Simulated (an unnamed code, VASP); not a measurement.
LiNbO3 in VASP and in the unnamed code

INCAR

```
ALGO = Normal
EDIFF = 1E-6
ENCUT = 520
GGA = PE
ISIF = 2
ISMEAR = 0
LASPH = T
LCHARG = F
LREAL = F
LWAVE = F
NBANDS = 45
NELM = 100
PREC = Accurate
SIGMA = 0.05
```

File KPOINTS:

```
k-points
0
Gamma
  6 6 6
```

Contents of POSCAR:

```
LiNbO3
1.0
    2.6115267350      1.5077656635      4.8284000000
   -2.6115267350      1.5077656635      4.8284000000
    0.0000000000     -3.0155313268      4.8284000000
Li Nb O
2 2 6
Direct
    0.2500000000      0.2500000000      0.2500000000
    0.7500000000      0.7500000000      0.7500000000
    0.0000000000      0.0000000000      0.0000000000
    0.5000000000      0.5000000000      0.5000000000
    0.1303353734      0.3696646266      0.7500000000
    0.7500000000      0.1303353734      0.3696646266
    0.3696646266      0.7500000000      0.1303353734
    0.8696646266      0.6303353734      0.2500000000
    0.2500000000      0.8696646266      0.6303353734
    0.6303353734      0.2500000000      0.8696646266
```

Input for the unnamed code:

```yaml
crystal:
  lattice:
    - [2.611526735, 1.5077656635, 4.8284]
    - [-2.611526735, 1.5077656635, 4.8284]
    - [0.0, -3.0155313268, 4.8284]
  atoms:
    - { symbol: Li, position: [0.25, 0.25, 0.25] }
    - { symbol: Li, position: [0.75, 0.75, 0.75] }
    - { symbol: Nb, position: [0.0, 0.0, 0.0] }
    - { symbol: Nb, position: [0.5, 0.5, 0.5] }
    - { symbol: O, position: [0.1303353734, 0.3696646266, 0.75] }
    - { symbol: O, position: [0.75, 0.1303353734, 0.3696646266] }
    - { symbol: O, position: [0.3696646266, 0.75, 0.1303353734] }
    - { symbol: O, position: [0.8696646266, 0.6303353734, 0.25] }
    - { symbol: O, position: [0.25, 0.8696646266, 0.6303353734] }
    - { symbol: O, position: [0.6303353734, 0.25, 0.8696646266] }
basis:
  ecutwfc: 520.0
kpoints:
  mp_grid: { grid: [6, 6, 6] }
hamiltonian:
  xc: pbe
  pseudopotentials: { kind: paw, paw: { folder: soft_1 } }
scf:
  occupations: { method: gaussian, width: 0.05 }
output:
  forces: true
  stress: true
  eigenvalues: true
```

Alike in both runs: task single point; functional PBE; k mesh 6 × 6 × 6; occupations gaussian, width 0.05 eV; no spin polarisation.

|  | VASP | unnamed code |
| --- | --- | --- |
| version | VASP 6.6.1 | unnamed code |
| potentials or method | VASP PAW PBE potentials, release 64 (Li_sv, Nb_sv, O) | scalar-relativistic, plane waves, PAW |
| plane-wave cutoff (eV) | 520 | 520 |
| valence electrons in the cell | 68 | 68 |

VASP gave:

```
gap on the k mesh at the Fermi level (eV) : 2.26
least direct gap on the mesh (eV)         : 2.41
rms of the force components (eV/Å)        : 0.122
```

**Question.** Which values does the unnamed code return?

**Answer.** gap on the k mesh at the Fermi level (eV): 2.28; least direct gap on the mesh (eV): 2.43; rms of the force components (eV/Å): 0.115.

Atom by atom the forces differ by 0.008 eV/Å (rms over components).

Noted on VASP's run: the cutoff is under 1.25 times that of the potentials, so the pressure is a little rough.

Time and hardware:

|  | VASP | unnamed code |
| --- | --- | --- |
| wall time | not given | 13 s |
| run on | 1 core | 2 threads |
| processor | Intel Xeon 6975P-C (Granite Rapids) | Arm Neoverse N1 |
| launch command | `mpirun -np 1 vasp_std > vasp.out` | `dft run input.yaml --threads 2 --pin off --max-ram 4096MiB --backend cpu --events-out ev --progress --plain --runs-dir out` |

Each run was timed once on a host shared with other jobs, which can slow it. A run may also have computed things that aren't shown. The unnamed code was a development build.
